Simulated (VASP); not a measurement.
# Ir (Fm-3m) in VASP: single point with PBE

Aim: the single point of Ir with PBE.

All numbers are computed with VASP 6.6.1; they aren't measurements. Logs are shortened: lines on timing, memory, paths and dates and some standing lists are left out, and cuts for length are marked.

### 1 The cell of the first run

The structure is cubic, space group Fm-3m (No. 225). Conventional cell: a = 3.870 Å, b = 3.870 Å, c = 3.870 Å, α = 90.00°, β = 90.00°, γ = 90.00°. Ir (site symmetry m-3m) has 12 Ir at 2.74 Å within 3.6 Å.

### 2 Single point, PBE

File INCAR:

```
PREC = Accurate ; ENCUT = 500
EDIFF = 1E-6 ; ISMEAR = -1
SIGMA = 0.1 ; LREAL = F
LASPH = T ; NELM = 120
ALGO = Normal ; ISIF = 2
LWAVE = F ; LCHARG = F
GGA = PE ; NBANDS = 10
GGA_COMPAT = F
```

File KPOINTS:

```
regular mesh
0
Gamma
  12 12 12
```

File POSCAR:

```
Ir
1.0
    0.0000000000      1.9350000000      1.9350000000
    1.9350000000      0.0000000000      1.9350000000
    1.9350000000      1.9350000000      0.0000000000
Ir
1
Direct
    0.0000000000      0.0000000000      0.0000000000
```

Potentials or basis: VASP PAW PBE potentials, release 64 (Ir).

Run with:

```sh
$ cat potpaw_PBE.64/Ir/POTCAR > POTCAR
$ mpirun -np 1 vasp_std > vasp.out
```

OUTCAR:

```text
PREC = Accurate
   ENCUT = 500
   EDIFF = 1E-6
   ISMEAR = -1
   LREAL = F
   LASPH = T
   NELM = 120
   ISIF = 2
   GGA = PE

 ion  position               nearest neighbor table
   1  0.000  0.000  0.000-

  LATTYP: Found a face centered cubic cell.
 ALAT       =     3.8700000000

  Lattice vectors:

 A1 = (   0.0000000000,   1.9350000000,   1.9350000000)
 A2 = (   1.9350000000,   0.0000000000,   1.9350000000)
 A3 = (   1.9350000000,   1.9350000000,   0.0000000000)

Analysis of symmetry for initial positions (statically):
=====================================================================
 Subroutine PRICEL returns:
 Original cell was already a primitive cell.

 Routine SETGRP: Setting up the symmetry group for a
 face centered cubic supercell.

 Subroutine GETGRP returns: Found 48 space group operations
 (whereof 48 operations were pure point group operations)
 out of a pool of 48 trial point group operations.

The static configuration has the point symmetry O_h .

Analysis of symmetry for dynamics (positions and initial velocities):
=====================================================================
 Subroutine PRICEL returns:
 Original cell was already a primitive cell.

 Routine SETGRP: Setting up the symmetry group for a
 face centered cubic supercell.

 Subroutine GETGRP returns: Found 48 space group operations
 (whereof 48 operations were pure point group operations)
 out of a pool of 48 trial point group operations.

The dynamic configuration has the point symmetry O_h .

 Subroutine INISYM returns: Found 48 space group operations
 (whereof 48 operations are pure point group operations),
 and found     1 'primitive' translations

----------------------------------------------------------------------------------------

                                     Primitive cell

  volume of cell :      14.4902

  direct lattice vectors                    reciprocal lattice vectors
     0.000000000  1.935000000  1.935000000    -0.258397933  0.258397933  0.258397933
     1.935000000  0.000000000  1.935000000     0.258397933 -0.258397933  0.258397933
     1.935000000  1.935000000  0.000000000     0.258397933  0.258397933 -0.258397933

  length of vectors
     2.736503243  2.736503243  2.736503243     0.447558348  0.447558348  0.447558348

  position of ions in fractional coordinates (direct lattice)
     0.000000000  0.000000000  0.000000000

  ion indices of the primitive-cell ions
   primitive index   ion index
                 1           1

----------------------------------------------------------------------------------------

 KPOINTS: regular mesh

Automatic generation of k-mesh.
 Grid dimensions read from file:
 generate k-points for:   12   12   12

 Generating k-lattice:

  Cartesian coordinates                     Fractional coordinates (reciprocal lattice)
    -0.021533161  0.021533161  0.021533161     0.083333333  0.000000000  0.000000000
     0.021533161 -0.021533161  0.021533161     0.000000000  0.083333333  0.000000000
     0.021533161  0.021533161 -0.021533161     0.000000000  0.000000000  0.083333333

  Length of vectors
     0.037296529  0.037296529  0.037296529

  Shift w.r.t. Gamma in fractional coordinates (k-lattice)
     0.000000000  0.000000000  0.000000000

 Subroutine IBZKPT returns following result:
 ===========================================

 Found     72 irreducible k-points:

 Following reciprocal coordinates:
            Coordinates               Weight
  0.000000  0.000000  0.000000      1.000000
  0.083333  0.000000  0.000000      8.000000
  0.166667  0.000000  0.000000      8.000000
  0.250000  0.000000  0.000000      8.000000
  0.333333  0.000000  0.000000      8.000000
  0.416667  0.000000  0.000000      8.000000
[... 16 lines left out ...]
  0.500000  0.166667  0.000000     24.000000
 -0.416667  0.166667  0.000000     24.000000
 [... further k-points ...]
   k-points           NKPTS =     72   k-points in BZ     NKDIM =     72   number of bands    NBANDS=     10
   number of dos      NEDOS =    301   number of ions     NIONS =      1
   total plane-waves  NPLWV =   8000
   dimension x,y,z NGX =    20 NGY =   20 NGZ =   20
   dimension x,y,z NGXF=    40 NGYF=   40 NGZF=   40
   ions per type =               1
   NGX,Y,Z   is equivalent  to a cutoff of  12.15, 12.15, 12.15 a.u.
   NGXF,Y,Z  is equivalent  to a cutoff of  24.30, 24.30, 24.30 a.u.
 SYSTEM =  unknown system
   PREC   = accura    normal or accurate (medium, high low for compatibility)
   ISTART =      0    job   : 0-new  1-cont  2-samecut
   ICHARG =      2    charge: 1-file 2-atom 10-const
   ISPIN  =      1    spin polarized calculation?
   LNONCOLLINEAR =      F non collinear calculations
   LSORBIT =      F    spin-orbit coupling
   LASPH  =      T    aspherical Exc in radial PAW
   ENCUT  =  500.0 eV  36.75 Ry    6.06 a.u.   4.99  4.99  4.99*2*pi/ulx,y,z
   NELM   =    120;   NELMIN=  2; NELMDL= -5     # of ELM steps
   EDIFF  = 0.1E-05   stopping-criterion for ELM
   LREAL  =      F    real-space projection
   EDIFFG = 0.1E-04   stopping-criterion for IOM
   NSW    =      0    number of steps for IOM
   IBRION =     -1    ionic relax: 0-MD 1-quasi-New 2-CG
   NFREE  =      0    steps in history (QN), initial steepest desc. (CG)
   ISIF   =      2    stress and relaxation
   ISYM   =      2    0-nonsym 1-usesym 2-fastsym
   POTIM  = 0.5000    time-step for ionic-motion
   TEBEG  =    0.0;   TEEND  =   0.0 temperature during run
   PSTRESS=    0.0 pullay stress
   NELECT =       9.0000    total number of electrons
   NUPDOWN=      -1.0000    fix difference up-down
   EMIN   =  10.00;   EMAX   =-10.00  energy-range for DOS
   EFERMI =   0.00;   METHOD = LEGACY
   ISMEAR =    -1;   SIGMA  =   0.10  broadening in eV -4-tet -1-fermi 0-gaus
   EFERMI_NEDOS =   21; number of points for ismear=-14 and -15
   IALGO  =     38    algorithm
   IMIX   =      4    mixing-type and parameters
     AMIX     =   0.40;   BMIX     =  1.00
     AMIX_MAG =   1.60;   BMIX_MAG =  1.00
  volume/ion in A,a.u.               =      14.49        97.78
  Fermi-wavevector in a.u.,A,eV,Ry     =   1.396791  2.639552 26.545300  1.951025
  Thomas-Fermi vector in A             =   2.520110
   LORBIT       =      0    0 simple, 1 ext, 2 COOP (PROOUT), +10 PAW based schemes
   GGA     = PE    functional components
   LHFCALC =     F    Hartree Fock is set to
   AEXX    =    0.0000 exact exchange contribution
   IVDW    =     0    specifies the selected vdW correction
   LEPSILON=     F    determine dielectric tensor
   LRPA    =     F    only Hartree local field effects (RPA)
 non-spin polarized calculation
  energy-cutoff  :      500.00
  volume of cell :       14.49
 maximum number of plane-waves:       380
   NGX =  9   NGY =  9   NGZ =  9

 number of electron       9.0000000 magnetization

 Free energy of the ion-electron system (eV)
  ---------------------------------------------------
  ext. energy  EPLUGINS =         0.00000000
  ---------------------------------------------------
  free energy    TOTEN  =        -8.87745617 eV

  energy without entropy =       -8.85477411  energy(sigma->0) =       -8.86611514

 E-fermi :   9.9710     XC(G=0): -13.8465

 val. band max:        9.9042857911   @ k =  -0.4167   0.4167   0.0000
 cond. band min:       9.9936407869   @ k =   0.3333   0.0833   0.0000
 fundamental gap:      0.0893549959
 Fermi energy:         9.9710336015

 k-point     1 :       0.0000    0.0000    0.0000
  band No.  band energies     occupation
      1      -0.8678      2.00000
      2       6.2478      2.00000
      3       6.2478      2.00000
      4       6.2478      2.00000
      5       8.8326      1.99998
      6       8.8327      1.99998
      7      24.3692      0.00000
      8      29.8081      0.00000
      9      29.8081      0.00000
     10      29.8081      0.00000

 k-point     2 :       0.0833    0.0000    0.0000
  band No.  band energies     occupation
      1      -0.5691      2.00000
      2       6.0955      2.00000
      3       6.3733      2.00000
      4       6.3733      2.00000
      5       8.7564      1.99999
      6       8.7564      1.99999
      7      24.8725      0.00000
      8      28.3769      0.00000
      9      30.2940      0.00000
     10      30.2940      0.00000

 k-point     3 :       0.1667    0.0000    0.0000
  band No.  band energies     occupation
      1       0.2532      2.00000
      2       5.7873      2.00000
      3       6.6283      2.00000
      4       6.6283      2.00000
      5       8.6856      1.99999
      6       8.6856      1.99999
      7      25.9023      0.00000
      8      26.2219      0.00000
      9      31.6469      0.00000
     10      31.6469      0.00000

 k-point     4 :       0.2500    0.0000    0.0000
  band No.  band energies     occupation
      1       1.3016      2.00000
      2       5.7516      2.00000
      3       6.6759      2.00000
      4       6.6759      2.00000
      5       9.0139      1.99986
      6       9.0139      1.99986
      7      23.6752      0.00000
      8      26.6408      0.00000
      9      33.4098      0.00000
     10      33.4101      0.00000
[... 222 lines left out ...]
 k-point    22 :       0.4167    0.1667    0.0000
  band No.  band energies     occupation
      1       2.9045      2.00000
      2       5.3541      2.00000
      3       6.0236      2.00000
      4       7.2837      2.00000
      5      10.7669      0.00070
      6      11.1194      0.00002
      7      20.2490      0.00000
      8      26.1397      0.00000
      9      28.0595      0.00000
     10      30.1311      0.00000

 k-point    23 :       0.5000    0.1667    0.0000
  band No.  band energies     occupation
      1       2.9946      2.00000
      2       5.3947      2.00000
      3       6.7814      2.00000
      4       7.0538      2.00000
      5      10.9224      0.00015
      6      13.0973      0.00000
      7      17.3588      0.00000
      8      25.4077      0.00000
      9      28.0893      0.00000
     10      28.5776      0.00000

 k-point    24 :      -0.4167    0.1667    0.0000
  band No.  band energies     occupation
      1       3.0626      2.00000
      2       5.4192      2.00000
      3       6.9458      2.00000
      4       7.1110      2.00000
      5      10.4225      0.02166
      6      13.6757      0.00000
      7      17.0286      0.00000
      8      25.1931      0.00000
      9      27.3579      0.00000
     10      29.3019      0.00000

 [... further k-points ...]
[... 5 lines left out ...]
  --------------------------------------------------------------------------------------
  -------------------------------------------------------------------------------------
  Total        0.0414241      0.0414241      0.0414241      0.0000000      0.0000000     -0.0000000
  in kB        4.5802661      4.5802661      4.5802661      0.0000000      0.0000000     -0.0000000
  external PRESSURE =       4.5802661 kB  Pullay stress =       0.0000000 kB

 VOLUME and BASIS-vectors are now :
 -----------------------------------------------------------------------------
  energy-cutoff  :      500.00
  volume of cell :       14.49
      direct lattice vectors                 reciprocal lattice vectors
     0.000000000  1.935000000  1.935000000    -0.258397933  0.258397933  0.258397933
     1.935000000  0.000000000  1.935000000     0.258397933 -0.258397933  0.258397933
     1.935000000  1.935000000  0.000000000     0.258397933  0.258397933 -0.258397933

 POSITION                                       TOTAL-FORCE (eV/Angst)
 -----------------------------------------------------------------------------------
      0.00000      0.00000      0.00000         0.000000      0.000000      0.000000
 -----------------------------------------------------------------------------------
    total drift:                                0.000000     -0.000000      0.000000

  FREE ENERGIE OF THE ION-ELECTRON SYSTEM (eV)
  ---------------------------------------------------
  free  energy   TOTEN  =        -8.8774561725 eV

  energy  without entropy=       -8.8547741135  energy(sigma->0) =       -8.86611514
```

It took 7.3 s on 1 thread of Intel Xeon 8481C, shared host; peak memory 0.13 GiB.

What came out:

```
Free energy            : -8.8775 eV
Pressure               : 0.5 GPa
Band gap on the k mesh : zero (an odd number of electrons rules out a gap without spin polarisation)
```

Levels at points of the mesh, in eV from the Fermi level:
```csv
k point,band 1,band 2,band 3,band 4,band 5,band 6,band 7,band 8
"(0.00, 0.00, 0.00)",-10.84,-3.72,-3.72,-3.72,-1.14,-1.14,14.40,19.84
"(0.50, 0.00, 0.00)",-7.83,-3.82,-3.82,-0.67,0.87,0.87,7.04,13.93
"(0.50, 0.50, 0.00)",-7.62,-7.06,0.84,1.43,1.43,1.73,10.21,11.62
```

Caveat: spin-orbit coupling is left out, which moves the levels of the heavy elements.

The gap in the log of VASP goes by the Fermi energy; the results here count the filled bands.